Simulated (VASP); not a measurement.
MgZrH5: single point with PBE

The system is MgZrH5.

```
Mg Zr H
1.0
     3.51706    0.00000    0.00000
     0.00000    3.51706    0.00000
     0.00000    0.00000    4.40464
Mg Zr H
1 1 5
Cartesian
  1.7585 1.7585 0.0000
  0.0000 0.0000 2.2023
  0.0000 1.7585 1.1659
  0.0000 1.7585 3.2387
  1.7585 0.0000 1.1659
  1.7585 0.0000 3.2387
  0.0000 0.0000 0.0000
```

The cell was generated, and may not be a known phase.

```json
{
 "Program": "VASP 6.6.1",
 "Task": "single point",
 "Functional": "PBE",
 "Potentials or basis": "VASP PAW PBE potentials, release 64 (Mg, Zr_sv, H)",
 "Cutoff": "520 eV",
 "k mesh": "6 × 6 × 4",
 "Occupations": "gaussian, width 0.1 eV",
 "Spin": "no spin polarisation"
}
```

```json
{
  "Pressure": "-0.1 GPa",
  "Largest force": "0.008 eV/Å",
  "Band gap on the k mesh": "zero (an odd number of electrons rules out a gap without spin polarisation)"
}
```

Forces on the atoms (eV/Å):
```
Mg   0.000  0.000  0.000
Zr   0.000  0.000  0.000
H    0.000  0.000 -0.008
H    0.000  0.000  0.008
H    0.000  0.000 -0.008
H    0.000  0.000  0.008
H    0.000  0.000  0.000
```

Stress tensor (GPa, compression positive):
```
-0.03  0.00  0.00
 0.00 -0.03  0.00
 0.00  0.00 -0.31
```

Levels at points of the mesh, in eV from the Fermi level:
| k point | band 6 | band 7 | band 8 | band 9 | band 10 | band 11 | band 12 | band 13 |
| --- | --- | --- | --- | --- | --- | --- | --- | --- |
| (0.00, 0.00, 0.00) | -5.94 | -4.31 | -4.30 | -0.18 | 1.11 | 1.11 | 2.59 | 4.12 |
| (0.50, 0.00, 0.00) | -6.84 | -5.03 | -4.01 | -2.36 | 0.70 | 1.50 | 3.53 | 3.56 |
| (0.50, 0.50, 0.00) | -5.68 | -5.46 | -4.56 | -4.56 | -3.30 | 3.27 | 4.41 | 4.49 |
| (0.00, 0.00, 0.50) | -8.15 | -5.34 | -2.23 | 0.09 | 0.26 | 0.26 | 0.34 | 2.64 |
| (0.50, 0.00, 0.50) | -6.66 | -6.42 | -4.88 | -0.03 | 0.80 | 0.84 | 0.87 | 3.79 |
| (0.50, 0.50, 0.50) | -6.30 | -3.92 | -3.92 | -3.92 | -2.58 | 0.71 | 1.34 | 3.29 |

It took 81 s on 1 thread of Intel Xeon 8259CL, on a shared host, peak memory 0.16 GiB.

Caveat: an odd number of electrons without spin polarisation forces a metal; a magnetic or distorted state may lie lower.
